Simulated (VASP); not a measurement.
# TiPt3: single point with PBE

Crystal: TiPt3.

```
Ti Pt
1.0
     3.70251    0.00000    0.00000
     0.00000    3.70251    0.00000
     0.00000    0.00000    3.70251
Ti Pt
1 3
Direct
  0.00000 0.00000 0.00000
  0.00000 0.50000 0.50000
  0.50000 0.00000 0.50000
  0.50000 0.50000 0.00000
```

This cell differs from its parent crystal: Pd replaced by Pt, lengths x 0.991, strained.

| Property | Result |
| --- | --- |
| Program | VASP 6.6.1 |
| Task | single point |
| Functional | PBE |
| Potentials or basis | VASP PAW PBE potentials, release 64 (Ti_sv, Pt) |
| Cutoff | 500 eV |
| k mesh | 12 × 12 × 12 |
| Occupations | gaussian, width 0.1 eV |
| Spin | no spin polarisation |

The pressure is 72.9 GPa and the band gap on the k mesh is zero (bands 21 and 22 overlap by 2.02 eV).

Levels at points of the mesh, in eV from the Fermi level:
```csv
k point,band 18,band 19,band 20,band 21,band 22,band 23,band 24,band 25
"(0.00, 0.00, 0.00)",0.22,0.22,0.22,1.60,1.60,1.60,1.76,1.76
"(0.50, 0.00, 0.00)",-3.28,-3.23,-1.62,-0.36,-0.36,0.23,0.43,0.93
"(0.50, 0.50, 0.00)",-3.91,-3.15,-2.82,-2.78,0.16,0.16,0.31,2.02
"(0.50, 0.50, 0.50)",-0.96,-0.96,-0.96,-0.42,-0.42,-0.42,1.55,1.55
```

It took 97 s on 1 thread of Intel(R) Xeon(R) Platinum 8259CL CPU @ 2.50GHz (Skylake/Cascade Lake), on a shared host, peak memory 0.23 GiB.

Caveat: the cell differs from its parent crystal (Pd replaced by Pt, lengths x 0.991, strained); the cell stands under pressure; spin-orbit coupling is left out, which moves the levels of the heavy elements.
